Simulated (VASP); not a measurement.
# Si2P3 (R-3m) in VASP: single point with PBE

Aim: the single point of Si2P3 with PBE.

All numbers are computed with VASP 6.6.1; they aren't measurements. Logs are shortened: lines on timing, memory, paths and dates and some standing lists are left out, and cuts for length are marked.

### 1 The cell of the first run

The structure is trigonal, space group R-3m (No. 166). The conventional cell has a = 3.518 Å, b = 3.518 Å, c = 21.436 Å, α = 90.00°, β = 90.00°, γ = 120.00°. Within 3.2 Å of Si (site symmetry 3m) lie 6 P at 2.39 to 2.51 Å. Within 3.2 Å of P (site symmetry 3m) lie 3 Si at 2.39 Å and 3 P at 2.64 Å. P (site symmetry -3m) has 6 Si at 2.51 Å and 12 P at 3.40 to 3.52 Å within 3.6 Å.

### 2 Single point, PBE

File INCAR:

```
SYSTEM = Si2P3
ALGO = Normal
EDIFF = 1E-6
ENCUT = 500
GGA = PE
GGA_COMPAT = .False.
ISIF = 2
ISMEAR = 0
LASPH = .True.
LCHARG = .False.
LREAL = .False.
LWAVE = .False.
NBANDS = 20
NELM = 120
PREC = Accurate
SIGMA = 0.2
```

File KPOINTS:

```
k-points
0
Gamma
  5 5 5
  0 0 0
```

File POSCAR:

```
Si2P3
1.0
    1.7588983042      1.0155004094      7.1454586281
   -1.7588983042      1.0155004094      7.1454586281
    0.0000000000     -2.0310008188      7.1454586281
Si P
2 3
Direct
    0.4021344246      0.4021344246      0.4021344246
    0.5978655754      0.5978655754      0.5978655754
    0.7940366293      0.7940366293      0.7940366293
    0.2059633707      0.2059633707      0.2059633707
    0.0000000000      0.0000000000      0.0000000000
```

Potentials or basis: VASP PAW PBE potentials, release 64 (Si, P).

The run is started by

```
> cat potpaw_PBE.64/Si/POTCAR potpaw_PBE.64/P/POTCAR > POTCAR
> mpirun -np 1 vasp_std > vasp.out
```

OUTCAR:

```text
SYSTEM = Si2P3
   EDIFF = 1E-6
   ENCUT = 500
   GGA = PE
   ISIF = 2
   ISMEAR = 0
   LASPH = .True.
   LREAL = .False.
   NELM = 120
   PREC = Accurate

 ion  position               nearest neighbor table
   1  0.402  0.402  0.402-   3 2.39   3 2.39   3 2.39   5 2.51   5 2.51   5 2.51
   2  0.598  0.598  0.598-   4 2.39   4 2.39   4 2.39   5 2.51   5 2.51   5 2.51
   3  0.794  0.794  0.794-   1 2.39   1 2.39   1 2.39   4 2.64   4 2.64   4 2.64
   4  0.206  0.206  0.206-   2 2.39   2 2.39   2 2.39   3 2.64   3 2.64   3 2.64
   5  0.000  0.000  0.000-   2 2.51   1 2.51   2 2.51   2 2.51   1 2.51   1 2.51

  LATTYP: Found a trigonal (rhomboedric) cell.
 ALAT       =     7.4284953612
 COS(alpha) =     0.8878731186

  Lattice vectors:

 A1 = (   1.7588983042,   1.0155004094,   7.1454586281)
 A2 = (  -1.7588983042,   1.0155004094,   7.1454586281)
 A3 = (   0.0000000000,  -2.0310008188,   7.1454586281)

Analysis of symmetry for initial positions (statically):
=====================================================================
 Subroutine PRICEL returns:
 Original cell was already a primitive cell.

 Routine SETGRP: Setting up the symmetry group for a
 trigonal (rhombohedral) supercell.

 Subroutine GETGRP returns: Found 12 space group operations
 (whereof 12 operations were pure point group operations)
 out of a pool of 12 trial point group operations.

The static configuration has the point symmetry D_3d.

Analysis of symmetry for dynamics (positions and initial velocities):
=====================================================================
 Subroutine PRICEL returns:
 Original cell was already a primitive cell.

 Routine SETGRP: Setting up the symmetry group for a
 trigonal (rhombohedral) supercell.

 Subroutine GETGRP returns: Found 12 space group operations
 (whereof 12 operations were pure point group operations)
 out of a pool of 12 trial point group operations.

The dynamic configuration has the point symmetry D_3d.

 Subroutine INISYM returns: Found 12 space group operations
 (whereof 12 operations are pure point group operations),
 and found     1 'primitive' translations

----------------------------------------------------------------------------------------

                                     Primitive cell

  volume of cell :      76.5777

  direct lattice vectors                    reciprocal lattice vectors
     1.758898304  1.015500409  7.145458628     0.284268851  0.164122698  0.046649676
    -1.758898304  1.015500409  7.145458628    -0.284268851  0.164122698  0.046649676
     0.000000000 -2.031000819  7.145458628     0.000000000 -0.328245395  0.046649676

  length of vectors
     7.428495361  7.428495361  7.428495361     0.331543710  0.331543710  0.331543710

  position of ions in fractional coordinates (direct lattice)
     0.402134425  0.402134425  0.402134425
     0.597865575  0.597865575  0.597865575
     0.794036629  0.794036629  0.794036629
     0.205963371  0.205963371  0.205963371
     0.000000000  0.000000000  0.000000000

  ion indices of the primitive-cell ions
   primitive index   ion index
                 1           1
                 2           2
                 3           3
                 4           4
                 5           5

----------------------------------------------------------------------------------------

 KPOINTS: k-points

Automatic generation of k-mesh.
 Grid dimensions read from file:
 generate k-points for:    5    5    5

 Generating k-lattice:

  Cartesian coordinates                     Fractional coordinates (reciprocal lattice)
     0.056853770  0.032824540  0.009329935     0.200000000  0.000000000  0.000000000
    -0.056853770  0.032824540  0.009329935     0.000000000  0.200000000  0.000000000
     0.000000000 -0.065649079  0.009329935     0.000000000  0.000000000  0.200000000

  Length of vectors
     0.066308742  0.066308742  0.066308742

  Shift w.r.t. Gamma in fractional coordinates (k-lattice)
     0.000000000  0.000000000  0.000000000

 Subroutine IBZKPT returns following result:
 ===========================================

 Found     19 irreducible k-points:

 Following reciprocal coordinates:
            Coordinates               Weight
  0.000000  0.000000  0.000000      1.000000
  0.200000  0.000000  0.000000      6.000000
  0.400000  0.000000  0.000000      6.000000
  0.200000  0.200000  0.000000      6.000000
  0.400000  0.200000  0.000000     12.000000
 -0.400000  0.200000  0.000000     12.000000
[... 11 lines left out ...]
  0.400000  0.400000  0.400000      2.000000
 -0.400000  0.400000  0.400000      6.000000
   k-points           NKPTS =     19   k-points in BZ     NKDIM =     19   number of bands    NBANDS=     20
   number of dos      NEDOS =    301   number of ions     NIONS =      5
   total plane-waves  NPLWV = 157464
   dimension x,y,z NGX =    54 NGY =   54 NGZ =   54
   dimension x,y,z NGXF=   108 NGYF=  108 NGZF=  108
   ions per type =               2   3
   NGX,Y,Z   is equivalent  to a cutoff of  12.08, 12.08, 12.08 a.u.
   NGXF,Y,Z  is equivalent  to a cutoff of  24.17, 24.17, 24.17 a.u.
 SYSTEM =  Si2P3
   PREC   = accura    normal or accurate (medium, high low for compatibility)
   ISTART =      0    job   : 0-new  1-cont  2-samecut
   ICHARG =      2    charge: 1-file 2-atom 10-const
   ISPIN  =      1    spin polarized calculation?
   LNONCOLLINEAR =      F non collinear calculations
   LSORBIT =      F    spin-orbit coupling
   LASPH  =      T    aspherical Exc in radial PAW
   ENCUT  =  500.0 eV  36.75 Ry    6.06 a.u.  13.54 13.54 13.54*2*pi/ulx,y,z
   NELM   =    120;   NELMIN=  2; NELMDL= -5     # of ELM steps
   EDIFF  = 0.1E-05   stopping-criterion for ELM
   LREAL  =      F    real-space projection
   EDIFFG = 0.1E-04   stopping-criterion for IOM
   NSW    =      0    number of steps for IOM
   IBRION =     -1    ionic relax: 0-MD 1-quasi-New 2-CG
   NFREE  =      0    steps in history (QN), initial steepest desc. (CG)
   ISIF   =      2    stress and relaxation
   ISYM   =      2    0-nonsym 1-usesym 2-fastsym
   POTIM  = 0.5000    time-step for ionic-motion
   TEBEG  =    0.0;   TEEND  =   0.0 temperature during run
   PSTRESS=    0.0 pullay stress
   NELECT =      23.0000    total number of electrons
   NUPDOWN=      -1.0000    fix difference up-down
   EMIN   =  10.00;   EMAX   =-10.00  energy-range for DOS
   EFERMI =   0.00;   METHOD = LEGACY
   ISMEAR =     0;   SIGMA  =   0.20  broadening in eV -4-tet -1-fermi 0-gaus
   EFERMI_NEDOS =   21; number of points for ismear=-14 and -15
   IALGO  =     38    algorithm
   IMIX   =      4    mixing-type and parameters
     AMIX     =   0.40;   BMIX     =  1.00
     AMIX_MAG =   1.60;   BMIX_MAG =  1.00
  volume/ion in A,a.u.               =      15.32       103.35
  Fermi-wavevector in a.u.,A,eV,Ry     =   1.096352  2.071805 16.354038  1.201988
  Thomas-Fermi vector in A             =   2.232693
   LORBIT       =      0    0 simple, 1 ext, 2 COOP (PROOUT), +10 PAW based schemes
   GGA     = PE    functional components
   LHFCALC =     F    Hartree Fock is set to
   AEXX    =    0.0000 exact exchange contribution
   IVDW    =     0    specifies the selected vdW correction
   LEPSILON=     F    determine dielectric tensor
   LRPA    =     F    only Hartree local field effects (RPA)
 non-spin polarized calculation
 Gauss-broadening in eV      SIGMA  =   0.20
  energy-cutoff  :      500.00
  volume of cell :       76.58
 maximum number of plane-waves:      1964
 NGX is ok and might be reduce to    54

 number of electron      23.0000000 magnetization

 Free energy of the ion-electron system (eV)
  ---------------------------------------------------
  ext. energy  EPLUGINS =         0.00000000
  ---------------------------------------------------
  free energy    TOTEN  =       -26.57891580 eV

  energy without entropy =      -26.54125823  energy(sigma->0) =      -26.56008701

 E-fermi :   8.7317     XC(G=0): -10.9523

 val. band max:        8.7112450497   @ k =  -0.4000   0.4000   0.2000
 cond. band min:       8.7910763552   @ k =  -0.4000   0.2000   0.2000
 fundamental gap:      0.0798313055
 Fermi energy:         8.7317199603

 k-point     1 :       0.0000    0.0000    0.0000
  band No.  band energies     occupation
      1      -6.2307      2.00000
      2      -3.6592      2.00000
      3      -3.5599      2.00000
      4       3.8421      2.00000
      5       4.1394      2.00000
      6       7.3374      2.00000
[... 12 lines left out ...]
     19      14.4927      0.00000
     20      14.4927      0.00000

 k-point     2 :       0.2000    0.0000    0.0000
  band No.  band energies     occupation
      1      -5.6397      2.00000
      2      -3.4223      2.00000
      3      -2.7398      2.00000
      4       2.6962      2.00000
      5       4.3995      2.00000
      6       5.1008      2.00000
[... 12 lines left out ...]
     19      14.3978      0.00000
     20      14.6172      0.00000

 k-point     3 :       0.4000    0.0000    0.0000
  band No.  band energies     occupation
      1      -3.9337      2.00000
      2      -2.4116      2.00000
      3      -1.5669      2.00000
      4       0.1128      2.00000
      5       1.8966      2.00000
      6       2.5213      2.00000
[... 12 lines left out ...]
     19      16.6443      0.00000
     20      16.9558      0.00000

 k-point     4 :       0.2000    0.2000    0.0000
  band No.  band energies     occupation
      1      -5.6059      2.00000
      2      -3.7038      2.00000
      3      -2.4200      2.00000
      4       2.9616      2.00000
      5       3.5182      2.00000
      6       4.6444      2.00000
[... 314 lines left out ...]
 k-point    18 :       0.4000    0.4000    0.4000
  band No.  band energies     occupation
      1      -5.8148      2.00000
      2      -5.2576      2.00000
      3      -1.4216      2.00000
      4       0.8813      2.00000
      5       7.3661      2.00000
      6       7.3842      2.00000
[... 12 lines left out ...]
     19      12.9356      0.00000
     20      13.9819      0.00000

 k-point    19 :      -0.4000    0.4000    0.4000
  band No.  band energies     occupation
      1      -5.1153      2.00000
      2      -4.8673      2.00000
      3      -0.8675      2.00000
      4       1.0844      2.00000
      5       4.0437      2.00000
      6       4.5963      2.00000
[... 12 lines left out ...]
     19      14.8763      0.00000
     20      15.2953      0.00000

------------------------ aborting loop because EDIFF is reached ----------------------------------------

  FORCE on cell =-STRESS in cart. coord.  units (eV):
  Direction    XX          YY          ZZ          XY          YZ          ZX
  --------------------------------------------------------------------------------------
  -------------------------------------------------------------------------------------
  Total       -0.0523845     -0.0523845     -0.0786581      0.0000000      0.0000000      0.0000000
  in kB       -1.0960016     -1.0960016     -1.6457044      0.0000000      0.0000000      0.0000000
  external PRESSURE =      -1.2792359 kB  Pullay stress =       0.0000000 kB

 VOLUME and BASIS-vectors are now :
 -----------------------------------------------------------------------------
  energy-cutoff  :      500.00
  volume of cell :       76.58
      direct lattice vectors                 reciprocal lattice vectors
     1.758898304  1.015500409  7.145458628     0.284268851  0.164122698  0.046649676
    -1.758898304  1.015500409  7.145458628    -0.284268851  0.164122698  0.046649676
     0.000000000 -2.031000819  7.145458628     0.000000000 -0.328245395  0.046649676

 POSITION                                       TOTAL-FORCE (eV/Angst)
 -----------------------------------------------------------------------------------
      0.00000      0.00000      8.62030         0.000000     -0.000000     -0.048178
      0.00000      0.00000     12.81607         0.000000      0.000000      0.048178
      0.00000      0.00000     17.02127         0.000000     -0.000000      0.033196
      0.00000      0.00000      4.41511         0.000000      0.000000     -0.033196
      0.00000      0.00000      0.00000         0.000000      0.000000     -0.000000
 -----------------------------------------------------------------------------------
    total drift:                               -0.000000      0.000000     -0.000000

  FREE ENERGIE OF THE ION-ELECTRON SYSTEM (eV)
  ---------------------------------------------------
  free  energy   TOTEN  =       -26.5789157961 eV

  energy  without entropy=      -26.5412582309  energy(sigma->0) =      -26.56008701
```

Wall time 3.8 min (1 thread of Intel Xeon (Emerald Rapids), shared host); peak memory 0.38 GiB.

What came out:

```yaml
Free_energy: -26.5789 eV
Pressure: -0.1 GPa
Largest_force: 0.048 eV/Å
Band_gap_on_the_k_mesh: zero (an odd number of electrons rules out a gap without spin polarisation)
```

Forces in eV/Å, atoms in the order of the input:
```
Si   0.000  0.000 -0.048
Si   0.000  0.000  0.048
P    0.000  0.000  0.033
P    0.000  0.000 -0.033
P    0.000  0.000  0.000
```

Caveat: the k points lie up to 0.42 Å⁻¹ apart, too coarse for converged energies and pressures of a metal; an odd number of electrons without spin polarisation forces a metal; a magnetic or distorted state may lie lower.

The gap in the log of VASP goes by the Fermi energy; the results here count the filled bands.